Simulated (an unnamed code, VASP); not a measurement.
**Two plane-wave programs on Cu**

```
CELL_PARAMETERS angstrom
0.00000 2.51687 2.51687
2.51687 0.00000 2.51687
2.51687 2.51687 0.00000
ATOMIC_POSITIONS crystal
Cu 0.12500 0.12500 0.12500
Cu 0.87500 0.87500 0.87500
```

Alike in both runs: task relaxation of cell and atoms; functional LDA; k mesh 11 × 11 × 11; occupations fermi-dirac, width 0.1 eV; no spin polarisation.

```csv
,VASP,unnamed code
version,VASP 6.6.1,unnamed code
potentials or method,"VASP PAW LDA potentials, release 64 (Cu_sv_GW), cutoff 700 eV","plane waves (420 eV) with PAW, scalar-relativistic"
valence electrons in the cell,38,38
```

The unnamed code gave:

```
relaxed volume (Å³/atom)                                     : 17.06
relaxed cell length with the largest relative difference (Å) : 3.641
```

Question: Which values does VASP return?

Answer: Relaxed volume (Å³/atom): 16.43; relaxed cell length with the largest relative difference (Å): 3.595.

LDA's correlation is that of Perdew and Zunger in VASP and of Perdew and Wang (1992) in the unnamed code.
